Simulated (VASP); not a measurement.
Fe: elastic constants with PBEsol

Fe:

```
Fe
1.0
     0.00000    1.94174    1.96511
     1.49844    0.00000    1.96511
     1.49844    1.94174    0.00000
Fe
1
Direct
  0.00000 0.00000 0.00000
```

| Item | Value |
| --- | --- |
| Program | VASP 6.6.1 |
| Task | elastic constants |
| Functional | PBEsol |
| Potentials or basis | VASP PAW PBE potentials, release 64 (Fe) |
| Cutoff | 600 eV |
| k mesh | 12 × 12 × 12 |
| Occupations | fermi-dirac, width 0.05 eV |
| Spin | collinear spin, ferromagnetic start |
| Starting moments | [3.0] μB |
| Dipole correction | no |
| Ions in elastic constants | relaxed |
| Further INCAR settings | ALGO = Normal; EDIFF = 1e-08; NBANDS = 14; IBRION = 6; POTIM = 0.015; NSW = 1; ISIF = 3 |

```json
{
 "Net moment": "2.24 μB per cell",
 "Site moments": "Fe +2.23 μB",
 "Valence electrons inside the program's atomic spheres": "Fe 7.26",
 "Voigt bulk modulus": "166 GPa"
}
```

Elastic tensor in Voigt notation (GPa, in the Cartesian axes of the cell as first typed):
```
193 135 121   0   0   0
135 287 109   0   0   0
121 109 281   0   0   0
  0   0   0  96   0   0
  0   0   0   0  82   0
  0   0   0   0   0 104
```

Clamped-ion elastic tensor (GPa):
```
193 135 121   0   0   0
135 287 109   0   0   0
121 109 281   0   0   0
  0   0   0  96   0   0
  0   0   0   0  82   0
  0   0   0   0   0 104
```

Wall time 39 min on 1 thread of Oxide Virtual Turin-like Processor (shared host), peak memory 0.34 GiB.

Note on the elastic constants: the pressures along x, y and z are −14.4, −5.6 and −7.8 GPa, from the first "in kB" line of OUTCAR. By the convention of its IBRION = 6 tables, VASP leaves the pressure out of the nine constants of the upper-left block (C11, C12, …, C33). The slopes of stress against strain, which give the moduli and decide stability, include it. So each of those nine had the mean of the pressures along its two axes added, and the others, such as C44, are unchanged. For a stress that isn't hydrostatic this is approximate, and the constants may still be off by about 8.8 GPa. That makes C11 193 GPa in place of 208, and the Voigt bulk modulus 166 GPa in place of 175.

Caveat: the cell is under stress, which shifts elastic constants; the PAW data sets were made with another functional, which shifts forces and pressure a little.
